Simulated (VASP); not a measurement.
# Ba16C (a cell with a defect) in VASP: single point with PBE

Aim: the single point of Ba16C (a cell with a defect) with PBE.

Everything below comes from runs of VASP 6.6.1. Logs are shortened: lines on timing, memory, paths and dates and some standing lists are left out, and cuts for length are marked.

### 1 The cell of the first run

The cell holds a defect, 17 atoms: a = 10.040 Å, b = 10.040 Å, c = 10.040 Å, α = 90.00°, β = 90.00°, γ = 90.00°.

### 2 Single point, PBE

Contents of INCAR:

```
PREC = Accurate
ENCUT = 520
EDIFF = 1E-6
ISMEAR = 0
SIGMA = 0.15
LREAL = Auto
LASPH = True
NELM = 60
ALGO = Normal
ISIF = 2
LWAVE = False
LCHARG = False
GGA = PE
NBANDS = 96
```

Contents of KPOINTS:

```
regular mesh
0
Gamma
  2 2 2
```

Contents of POSCAR:

```
Ba16C
1.0
   10.0400000000      0.0000000000      0.0000000000
    0.0000000000     10.0400000000      0.0000000000
    0.0000000000      0.0000000000     10.0400000000
Ba C
16 1
Direct
    0.0206760497     -0.0001397583      0.0131674262
    0.4873131780     -0.0002183042      0.0093176911
   -0.0097739969      0.4997848552     -0.0112821444
    0.0205129244     -0.0001418339      0.4859890637
    0.2309663960      0.2374002897      0.2497257924
    0.5055027183      0.4998427710      0.0064930917
    0.4874277529     -0.0002174417      0.4900752567
    0.7614059257      0.2410856735      0.2495749448
   -0.0098662156      0.4997846805      0.5105928581
    0.2308755759      0.7622069453      0.2497289194
    0.2600149109      0.2608233605      0.7495683451
    0.5056889116      0.4998400993      0.4928412589
    0.7614429593      0.7585992742      0.2495751786
    0.7448135441      0.2421737124      0.7496882546
    0.2599701808      0.7388100313      0.7495669223
    0.7449048483      0.7574929464      0.7496889520
    0.1273526365     -0.0001566012      0.2496451887
```

Potentials or basis: VASP PAW PBE potentials, release 64 (Ba_sv, C).

On the command line:

```sh
$ cat potpaw_PBE.64/Ba_sv/POTCAR potpaw_PBE.64/C/POTCAR > POTCAR
$ mpirun -np 1 vasp_std > vasp.out
```

OUTCAR:

```text
PREC = Accurate
   ENCUT = 520
   EDIFF = 1E-6
   ISMEAR = 0
   LREAL = Auto
   LASPH = True
   NELM = 60
   ISIF = 2
   GGA = PE

 ion  position               nearest neighbor table
   1  0.021  1.000  0.013-  17 2.60   5 3.97  10 3.97  13 4.27   8 4.27  11 4.43  15 4.43  16 4.54
                            14 4.54   2 4.69   4 4.75
   2  0.487  1.000  0.009-   5 4.26  10 4.26  15 4.34  11 4.34  13 4.39   8 4.39  16 4.40  14 4.40
                             1 4.69
   3  0.990  0.500  0.989-  14 4.30  16 4.30  11 4.34  15 4.34   8 4.35  13 4.35  10 4.43   5 4.43

   4  0.021  1.000  0.486-  17 2.60   5 3.97  10 3.97  13 4.27   8 4.27  11 4.43  15 4.43  16 4.54
                            14 4.54   7 4.69   1 4.75
   5  0.231  0.237  0.250-  17 2.60   4 3.97   1 3.97   2 4.26   7 4.26   9 4.43   3 4.43   6 4.53
                            12 4.53   8 4.71
   6  0.506  0.500  0.006-  15 4.30  11 4.30  14 4.37  16 4.37   8 4.39  13 4.39   5 4.53  10 4.53

   7  0.487  1.000  0.490-   5 4.26  10 4.26  15 4.34  11 4.34  13 4.39   8 4.39  16 4.40  14 4.40
                             4 4.69
   8  0.761  0.241  0.250-   4 4.27   1 4.27   3 4.35   9 4.35   2 4.39   7 4.39  12 4.39   6 4.39
                             5 4.71
   9  0.990  0.500  0.511-  14 4.30  16 4.30  11 4.34  15 4.34   8 4.35  13 4.35  10 4.43   5 4.43

  10  0.231  0.762  0.250-  17 2.60   4 3.97   1 3.97   2 4.26   7 4.26   9 4.43   3 4.43   6 4.53
                            12 4.53  13 4.71
  11  0.260  0.261  0.750-  12 4.30   6 4.30   9 4.34   3 4.34   7 4.34   2 4.34   1 4.43   4 4.43

  12  0.506  0.500  0.493-  15 4.30  11 4.30  14 4.37  16 4.37   8 4.39  13 4.39   5 4.53  10 4.53

  13  0.761  0.759  0.250-   4 4.27   1 4.27   3 4.35   9 4.35   2 4.39   7 4.39  12 4.39   6 4.39
                            10 4.71
  14  0.745  0.242  0.750-   9 4.30   3 4.30  12 4.37   6 4.37   7 4.40   2 4.40   1 4.54   4 4.54

  15  0.260  0.739  0.750-  12 4.30   6 4.30   9 4.34   3 4.34   7 4.34   2 4.34   1 4.43   4 4.43

  16  0.745  0.757  0.750-   9 4.30   3 4.30  12 4.37   6 4.37   7 4.40   2 4.40   1 4.54   4 4.54

  17  0.127  1.000  0.250-   5 2.60  10 2.60   4 2.60   1 2.60

  LATTYP: Found a simple cubic cell.
 ALAT       =    10.0400000000

  Lattice vectors:

 A1 = (  10.0400000000,   0.0000000000,   0.0000000000)
 A2 = (   0.0000000000,  10.0400000000,   0.0000000000)
 A3 = (   0.0000000000,   0.0000000000,  10.0400000000)

Analysis of symmetry for initial positions (statically):
=====================================================================
 Subroutine PRICEL returns:
 Original cell was already a primitive cell.

 Routine SETGRP: Setting up the symmetry group for a
 simple cubic supercell.

 Subroutine GETGRP returns: Found  1 space group operations
 (whereof  1 operations were pure point group operations)
 out of a pool of 48 trial point group operations.

The static configuration has the point symmetry C_1 .

Analysis of symmetry for dynamics (positions and initial velocities):
=====================================================================
 Subroutine PRICEL returns:
 Original cell was already a primitive cell.

 Routine SETGRP: Setting up the symmetry group for a
 simple cubic supercell.

 Subroutine GETGRP returns: Found  1 space group operations
 (whereof  1 operations were pure point group operations)
 out of a pool of 48 trial point group operations.

The dynamic configuration has the point symmetry C_1 .

 Subroutine INISYM returns: Found  1 space group operations
 (whereof  1 operations are pure point group operations),
 and found     1 'primitive' translations

----------------------------------------------------------------------------------------

                                     Primitive cell

  volume of cell :    1012.0481

  direct lattice vectors                    reciprocal lattice vectors
    10.040000000  0.000000000  0.000000000     0.099601594  0.000000000  0.000000000
     0.000000000 10.040000000  0.000000000     0.000000000  0.099601594  0.000000000
     0.000000000  0.000000000 10.040000000     0.000000000  0.000000000  0.099601594

  length of vectors
    10.040000000 10.040000000 10.040000000     0.099601594  0.099601594  0.099601594

  position of ions in fractional coordinates (direct lattice)
     0.020676050  0.999860242  0.013167426
     0.487313178  0.999781696  0.009317691
     0.990226003  0.499784855  0.988717856
     0.020512924  0.999858166  0.485989064
     0.230966396  0.237400290  0.249725792
     0.505502718  0.499842771  0.006493092
[... 9 lines left out ...]
     0.744904848  0.757492946  0.749688952
     0.127352636  0.999843399  0.249645189

  ion indices of the primitive-cell ions
   primitive index   ion index
                 1           1
                 2           2
                 3           3
                 4           4
                 5           5
                 6           6
[... 9 lines left out ...]
                16          16
                17          17

----------------------------------------------------------------------------------------

 KPOINTS: regular mesh

Automatic generation of k-mesh.
 Grid dimensions read from file:
 generate k-points for:    2    2    2

 Generating k-lattice:

  Cartesian coordinates                     Fractional coordinates (reciprocal lattice)
     0.049800797  0.000000000  0.000000000     0.500000000  0.000000000  0.000000000
     0.000000000  0.049800797  0.000000000     0.000000000  0.500000000  0.000000000
     0.000000000  0.000000000  0.049800797     0.000000000  0.000000000  0.500000000

  Length of vectors
     0.049800797  0.049800797  0.049800797

  Shift w.r.t. Gamma in fractional coordinates (k-lattice)
     0.000000000  0.000000000  0.000000000

 Subroutine IBZKPT returns following result:
 ===========================================

 Found      8 irreducible k-points:

 Following reciprocal coordinates:
            Coordinates               Weight
  0.000000  0.000000  0.000000      1.000000
  0.500000  0.000000  0.000000      1.000000
  0.000000  0.500000  0.000000      1.000000
  0.000000  0.000000  0.500000      1.000000
  0.500000  0.500000  0.000000      1.000000
  0.000000  0.500000  0.500000      1.000000
  0.500000  0.000000  0.500000      1.000000
  0.500000  0.500000  0.500000      1.000000
   k-points           NKPTS =      8   k-points in BZ     NKDIM =      8   number of bands    NBANDS=     96
   number of dos      NEDOS =    301   number of ions     NIONS =     17
   total plane-waves  NPLWV = 512000
   dimension x,y,z NGX =    80 NGY =   80 NGZ =   80
   dimension x,y,z NGXF=   160 NGYF=  160 NGZF=  160
   ions per type =              16   1
   NGX,Y,Z   is equivalent  to a cutoff of  13.25, 13.25, 13.25 a.u.
   NGXF,Y,Z  is equivalent  to a cutoff of  26.49, 26.49, 26.49 a.u.
 SYSTEM =  unknown system
   PREC   = accura    normal or accurate (medium, high low for compatibility)
   ISTART =      0    job   : 0-new  1-cont  2-samecut
   ICHARG =      2    charge: 1-file 2-atom 10-const
   ISPIN  =      1    spin polarized calculation?
   LNONCOLLINEAR =      F non collinear calculations
   LSORBIT =      F    spin-orbit coupling
   LASPH  =      T    aspherical Exc in radial PAW
   ENCUT  =  520.0 eV  38.22 Ry    6.18 a.u.  18.67 18.67 18.67*2*pi/ulx,y,z
   NELM   =     60;   NELMIN=  2; NELMDL= -5     # of ELM steps
   EDIFF  = 0.1E-05   stopping-criterion for ELM
   LREAL  =      T    real-space projection
   EDIFFG = 0.1E-04   stopping-criterion for IOM
   NSW    =      0    number of steps for IOM
   IBRION =     -1    ionic relax: 0-MD 1-quasi-New 2-CG
   NFREE  =      0    steps in history (QN), initial steepest desc. (CG)
   ISIF   =      2    stress and relaxation
   ISYM   =      2    0-nonsym 1-usesym 2-fastsym
   POTIM  = 0.5000    time-step for ionic-motion
   TEBEG  =    0.0;   TEEND  =   0.0 temperature during run
   PSTRESS=    0.0 pullay stress
   NELECT =     164.0000    total number of electrons
   NUPDOWN=      -1.0000    fix difference up-down
   EMIN   =  10.00;   EMAX   =-10.00  energy-range for DOS
   EFERMI =   0.00;   METHOD = LEGACY
   ISMEAR =     0;   SIGMA  =   0.15  broadening in eV -4-tet -1-fermi 0-gaus
   EFERMI_NEDOS =   21; number of points for ismear=-14 and -15
   IALGO  =     38    algorithm
   IMIX   =      4    mixing-type and parameters
     AMIX     =   0.40;   BMIX     =  1.00
     AMIX_MAG =   1.60;   BMIX_MAG =  1.00
  volume/ion in A,a.u.               =      59.53       401.74
  Fermi-wavevector in a.u.,A,eV,Ry     =   0.892529  1.686635 10.838513  0.796608
  Thomas-Fermi vector in A             =   2.014490
   LORBIT       =      0    0 simple, 1 ext, 2 COOP (PROOUT), +10 PAW based schemes
   GGA     = PE    functional components
   LHFCALC =     F    Hartree Fock is set to
   AEXX    =    0.0000 exact exchange contribution
   IVDW    =     0    specifies the selected vdW correction
   LEPSILON=     F    determine dielectric tensor
   LRPA    =     F    only Hartree local field effects (RPA)
 non-spin polarized calculation
 Gauss-broadening in eV      SIGMA  =   0.15
  energy-cutoff  :      520.00
  volume of cell :     1012.05
 maximum number of plane-waves:     27278
 NGX is ok and might be reduce to    80

 number of electron     163.9999994 magnetization

 Free energy of the ion-electron system (eV)
  ---------------------------------------------------
  ext. energy  EPLUGINS =         0.00000000
  ---------------------------------------------------
  free energy    TOTEN  =       -37.75013794 eV

  energy without entropy =      -37.57088388  energy(sigma->0) =      -37.66051091

 E-fermi :   1.6623     XC(G=0):  -7.4205

 val. band max:        1.6571538506   @ k =   0.5000   0.0000   0.5000
 cond. band min:       1.7204893200   @ k =   0.5000   0.0000   0.0000
 fundamental gap:      0.0633354694
 Fermi energy:         1.6623064919

 k-point     1 :       0.0000    0.0000    0.0000
  band No.  band energies     occupation
      1     -27.3164      2.00000
      2     -27.2996      2.00000
      3     -27.2940      2.00000
      4     -27.2938      2.00000
      5     -27.2840      2.00000
      6     -27.2769      2.00000
[... 765 lines left out ...]
     93       2.1252      0.00001
     94       2.2072      0.00000
 [bands above 94 left out]

------------------------ aborting loop because EDIFF is reached ----------------------------------------

  FORCE on cell =-STRESS in cart. coord.  units (eV):
  Direction    XX          YY          ZZ          XY          YZ          ZX
  --------------------------------------------------------------------------------------
  -------------------------------------------------------------------------------------
  Total        0.1923371      2.2349788      2.1838840     -0.0007392      0.0004569     -0.0005227
  in kB        0.3044896      3.5382039      3.4573155     -0.0011702      0.0007233     -0.0008275
  external PRESSURE =       2.4333363 kB  Pullay stress =       0.0000000 kB

 VOLUME and BASIS-vectors are now :
 -----------------------------------------------------------------------------
  energy-cutoff  :      520.00
  volume of cell :     1012.05
      direct lattice vectors                 reciprocal lattice vectors
    10.040000000  0.000000000  0.000000000     0.099601594  0.000000000  0.000000000
     0.000000000 10.040000000  0.000000000     0.000000000  0.099601594  0.000000000
     0.000000000  0.000000000 10.040000000     0.000000000  0.000000000  0.099601594

 POSITION                                       TOTAL-FORCE (eV/Angst)
 -----------------------------------------------------------------------------------
      0.20759     10.03860      0.13220        -0.084833     -0.000360     -0.193696
      4.89262     10.03781      0.09355         0.010937     -0.000636      0.001083
      9.94187      5.01784      9.92673        -0.002093      0.000272      0.003645
      0.20595     10.03858      4.87933        -0.084258     -0.000045      0.198450
      2.31890      2.38350      2.50725         0.078457      0.201384     -0.002213
      5.07525      5.01842      0.06519         0.000752      0.000704      0.005358
[... 9 lines left out ...]
      7.47884      7.60523      7.52688         0.001419      0.006329     -0.000438
      1.27862     10.03843      2.50644         0.002512      0.000530      0.004478
 -----------------------------------------------------------------------------------
    total drift:                               -0.003515     -0.000069      0.006877

  FREE ENERGIE OF THE ION-ELECTRON SYSTEM (eV)
  ---------------------------------------------------
  free  energy   TOTEN  =       -37.7501379404 eV

  energy  without entropy=      -37.5708838833  energy(sigma->0) =      -37.66051091
```

Wall time 45 min (1 thread of Oxide Virtual Turin-like, shared host); peak memory 1.2 GiB.

What came out:

* Free energy: -37.7501 eV
* Pressure: 0.2 GPa
* Largest force: 0.216 eV/Å
* Band gap on the k mesh: zero (bands 82 and 83 overlap by 0.42 eV)

Forces on the atoms (eV/Å):
```
Ba  -0.085  0.000 -0.194
Ba   0.011 -0.001  0.001
Ba  -0.002  0.000  0.004
Ba  -0.084  0.000  0.198
Ba   0.078  0.201 -0.002
Ba   0.001  0.001  0.005
Ba   0.012  0.000 -0.003
Ba  -0.008 -0.006  0.000
Ba  -0.003  0.000 -0.005
Ba   0.078 -0.201 -0.002
Ba   0.003 -0.006  0.000
Ba  -0.002  0.000 -0.007
Ba  -0.008  0.006  0.000
Ba   0.002 -0.007  0.000
Ba   0.002  0.005  0.000
Ba   0.001  0.006  0.000
C    0.003  0.001  0.004
```

Stress tensor (GPa, compression positive):
```
0.03 0.00 0.00
0.00 0.35 0.00
0.00 0.00 0.35
```

Caveat: spin-orbit coupling is left out, which moves the levels of the heavy elements.

The gap in the log of VASP goes by the Fermi energy; the results here count the filled bands.